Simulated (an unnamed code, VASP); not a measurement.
# N in VASP and in the unnamed code

Contents of POSCAR:

```
N
1.0
    4.0840620000      0.0000000000      0.0000000000
    0.0000000000      4.0840620000      0.0000000000
    0.0000000000      0.0000000000      5.3459130000
N
4
Direct
    0.9042750000      0.9042750000      0.0000000000
    0.5957250000      0.4042750000      0.5000000000
    0.0957250000      0.0957250000      0.0000000000
    0.4042750000      0.5957250000      0.5050000000
```

The input INCAR.step1:

```
PREC = Accurate
ENCUT = 1460
ISMEAR = 0
SIGMA = 0.01
LREAL = False
LASPH = True
NELM = 120
NBANDS = 18
GGA = PE
ALGO = Normal
EDIFF = 1E-5
LWAVE = True
LCHARG = False
GGA_COMPAT = False
```

The input INCAR.step2:

```
PREC = Accurate
ENCUT = 1460
EDIFF = 1E-6
ISMEAR = 0
SIGMA = 0.01
LREAL = False
LASPH = True
NELM = 120
ALGO = Normal
ISIF = 2
LWAVE = False
LCHARG = True
METAGGA = R2SCAN
LMIXTAU = True
LELF = True
LVHAR = True
NBANDS = 18
ISTART = 1
GGA_COMPAT = False
```

File KPOINTS:

```
regular mesh
0
Gamma
  3 3 2
```

Input for the unnamed code:

```yaml
crystal:
  lattice:
    - [4.084062, 0.0, 0.0]
    - [0.0, 4.084062, 0.0]
    - [0.0, 0.0, 5.345913]
  atoms:
    - { symbol: "N", position: [0.904275, 0.904275, 0.0] }
    - { symbol: "N", position: [0.595725, 0.404275, 0.5] }
    - { symbol: "N", position: [0.095725, 0.095725, 0.0] }
    - { symbol: "N", position: [0.404275, 0.595725, 0.505] }
kpoints:
  mp_grid:
    grid: [3, 3, 2]
hamiltonian:
  xc: r2scan
  pseudopotentials:
    kind: paw
scf:
  convergence:
    dr2_threshold: 1.0e-08
  occupations:
    method: fixed
output:
  forces: true
```

Alike in both runs: task single point; functional r2SCAN; k mesh 3 × 3 × 2; no spin polarisation.

|  | VASP | unnamed code |
| --- | --- | --- |
| version | VASP 6.6.1 | unnamed code |
| potentials or method | VASP PAW PBE potentials, release 64 (N_h), cutoff 1460 eV | plane waves, PAW |
| occupations | gaussian, width 0.01 eV | fixed |
| valence electrons in the cell | 20 | 20 |

|  | VASP | unnamed code | unnamed code less VASP |
| --- | --- | --- | --- |
| rms of the force components (eV/Å) | 1.087 | 1.063 | -0.0234 |

VASP's potentials were made for PBE, not for r2SCAN. Atom by atom the forces differ by 0.023 eV/Å (rms over components).

The k mesh is coarse, so the values compare programs but aren't converged.
